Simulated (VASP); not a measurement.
Write the native input for VASP 6.6.1 that does the following.

```yaml
Task: single point
Functional: PBEsol
Potentials_or_basis: VASP PAW PBE potentials, release 64 (Sr_sv, Ti_sv, O)
Cutoff: 600 eV
k_mesh: 4 × 4 × 4
Occupations: gaussian, width 0.1 eV
Spin: no spin polarisation
Dipole_correction: no
Further_INCAR_settings: ALGO = Normal; EDIFF = 1e-06; NBANDS = 28
```

The structure of SrTiO3 lies in POSCAR:

```
SrTiO3
1.0
    3.9127013100      0.0000000000      0.0000000000
    0.0000000000      3.9127013100      0.0000000000
    0.0000000000      0.0000000000      3.9127013100
Sr Ti O
1 1 3
Direct
    0.0000000000      0.0000000000      0.0000000000
    0.5000000000      0.5000000000      0.5000000000
    0.5000000000      0.0000000000      0.5000000000
    0.5000000000      0.5000000000      0.0000000000
    0.0000000000      0.5000000000      0.5000000000
```

These files were run (other wordings do the same):

INCAR

```
PREC = Accurate
ENCUT = 600
EDIFF = 1E-6
ISMEAR = 0
SIGMA = 0.1
LREAL = F
LASPH = T
NELM = 120
ALGO = Normal
ISIF = 2
LWAVE = F
LCHARG = F
GGA = PS
NBANDS = 28
GGA_COMPAT = F
```

KPOINTS

```
regular mesh
0
Gamma
  4 4 4
```

Potentials or basis: VASP PAW PBE potentials, release 64 (Sr_sv, Ti_sv, O).

Run with:

```sh
$ cat potpaw_PBE.64/Sr_sv/POTCAR potpaw_PBE.64/Ti_sv/POTCAR potpaw_PBE.64/O/POTCAR > POTCAR
$ mpirun -np 1 vasp_std > vasp.out
```

Results of the run:

```yaml
Pressure: -2.4 GPa
Band_gap_on_the_k_mesh: 1.77 eV (least direct gap 2.14 eV)
```

Caveat: the PAW data sets were made with another functional, which shifts forces and pressure a little.

Wall time 18 s on 1 thread of Intel(R) Xeon(R) Processor (Emerald Rapids), on a shared host, peak memory 0.19 GiB.
